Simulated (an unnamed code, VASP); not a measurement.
# Al16As16H: VASP beside the unnamed code

```xyz
33
Lattice="5.7279 5.7279 5.7279 -5.7279 5.7279 -5.7279 -5.7279 -5.7279 5.7279" Properties=species:S:1:pos:R:3 pbc="T T T"
Al   -5.7223    2.8782    2.8782
Al   -0.0143    5.7335   -0.0143
Al   -2.8497    2.8583    5.7137
Al    0.0501    2.8138    2.8138
Al    2.8782    5.7335    2.8782
Al   -5.7422   -2.8497    2.8583
Al   -0.0143   -0.0143    5.7335
Al    2.8782    2.8782    5.7335
Al    0.0501    0.0501    0.0501
Al   -2.9141   -2.9141    5.7781
Al   -2.8497    5.7137    2.8583
Al   -5.7422    2.8583   -2.8497
Al   -2.9141    5.7781   -2.9141
Al   -5.7223   -0.0143   -0.0143
Al   -2.8696    2.8782   -0.0143
Al   -2.8696   -0.0143    2.8782
As    4.3215    4.3215    4.3215
As   -1.4320    7.1599    1.4320
As   -4.2959    4.2589   -4.2959
As   -1.4064    4.2704    4.2704
As   -4.2959    1.4320   -1.4320
As   -1.4576    4.3215   -1.4576
As   -1.4320    1.4320    7.1599
As   -4.2959   -1.4320    1.4320
As   -1.4690    1.4320    1.4320
As    1.4320    4.3330    1.4320
As   -4.2959   -4.2959    4.2589
As   -1.4576   -1.4576    4.3215
As    1.4320    1.4320    4.3330
As   -7.1228    1.4320    1.4320
As   -4.2959    4.2959    1.4320
As   -4.2959    1.4320    4.2959
H     1.4320    1.4320    1.4320
```

Alike in both runs: task single point; functional PBE; k mesh 2 × 2 × 2; occupations gaussian, width 0.01 eV; collinear spin.

```csv
,VASP,unnamed code
version,VASP 6.6.1,unnamed code
potentials or method,"VASP PAW PBE potentials, release 64 (Al, As, H)","scalar-relativistic, plane waves, PAW"
plane-wave cutoff (eV),520,420
valence electrons in the cell,129,289
```

|  | VASP | unnamed code | unnamed code less VASP |
| --- | --- | --- | --- |
| gap on the k mesh at the Fermi level (eV) | none | none | - |
| rms of the force components (eV/Å) | 0.004 | 0.005 | +0.0006 |
| net moment per atom (μB) | 0.03 | 0.03 | 0.000 |
| size of the moment on the site where the two differ most (μB) | 0.19 | 0.37 | +0.176 |

Site moments also hang on the region over which each program counts them. Atom by atom the forces differ by 0.001 eV/Å (rms over components). A gap of «none» marks a metal or a gap that the smearing closes. VASP's potentials hold 129 valence electrons a cell and the unnamed code's 289, so a difference there can come from the potentials and not from the codes. The unnamed code's warnings: moment headroom below auto.

The k mesh is coarse, so the values compare programs but aren't converged.

Time and hardware:

- unnamed code: 30 s of wall time on 4 threads of an Intel Xeon Platinum 8259CL (Skylake/Cascade Lake), started by `dft run input.yaml --threads 4 --pin off --max-ram 8192MiB --backend cpu --events-out ev --progress --plain --runs-dir out`.

Each time is that of a single run on a host shared with other jobs, which can slow it. A time includes anything else that the run computed. The unnamed code was a development build.
